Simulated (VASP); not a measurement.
## BaTe: relaxation of cell and atoms with revPBE

BaTe:

```
Ba Te
1.0
     0.00000    3.43258    3.43258
     3.43258    0.00000    3.43258
     3.43258    3.43258    0.00000
Ba Te
1 1
Direct
  0.00000 0.00000 0.00000
  0.50000 0.50000 0.50000
```

```json
{
  "Program": "VASP 6.6.1",
  "Task": "relaxation of cell and atoms",
  "Functional": "revPBE",
  "Potentials or basis": "VASP PAW PBE potentials, release 64 (Ba_sv, Te)",
  "Cutoff": "650 eV",
  "k mesh": "7 × 7 × 7",
  "Occupations": "gaussian, width 0.03 eV",
  "Spin": "no spin polarisation",
  "Tolerance level": "screening",
  "Purpose": "cell",
  "Passes": "3",
  "Further INCAR settings": "ALGO = Normal; EDIFF = 1e-07"
}
```

* Relaxed volume: 45.97 Å³/atom
* Relaxed cell: a = 5.066 Å, b = 5.066 Å, c = 5.066 Å, α = 60.00°, β = 60.00°, γ = 60.00°
* Space group after relaxing (to 0.1 Å): Fm-3m (No. 225)
* Energy gained by relaxing: 67.4 meV/atom
* Ionic steps: 7
* Pressure after relaxing: 0.0 GPa
* Band gap on the k mesh: 1.79 eV (least direct gap 2.17 eV)

The path:
```csv
step,energy change (eV),largest force (eV/Å),pressure (GPa),volume (Å³)
1,0.0000,0.0000,4.37,80.89
2,-0.1290,0.0000,-0.66,94.50
3,-0.1344,0.0000,0.02,91.87
4,-0.1344,0.0000,-0.04,92.10
5,-0.1344,0.0000,0.00,91.95
6,-0.1349,0.0000,0.00,91.95
7,-0.1349,0.0000,0.00,91.95
```

Final structure:
```xyz
2
Lattice="0.0000 3.5824 3.5824 3.5824 0.0000 3.5824 3.5824 3.5824 0.0000" Properties=species:S:1:pos:R:3 pbc="T T T"
Ba    0.0000    0.0000    0.0000
Te    3.5824    3.5824    3.5824
```

Levels at points of the mesh, in eV from the valence-band top:
```tsv
k point	band 4	band 5	band 6	band 7	band 8	band 9	band 10	band 11	band 12
(0.00, 0.00, 0.00)	-12.38	-9.36	0.00	0.00	0.00	2.79	3.03	3.03	3.03
```

Run time: 2.3 min on 1 thread of AMD EPYC 9R45 96-Core Processor (Zen 5) (shared host), peak memory 0.23 GiB.

Caveat: the PAW data sets were made with another functional, which shifts forces and pressure a little; spin-orbit coupling is left out, which moves the levels of the heavy elements; an odd mesh through Γ misses points on the zone boundary, where band edges can lie. Zero-point motion and thermal expansion aren't in these numbers.
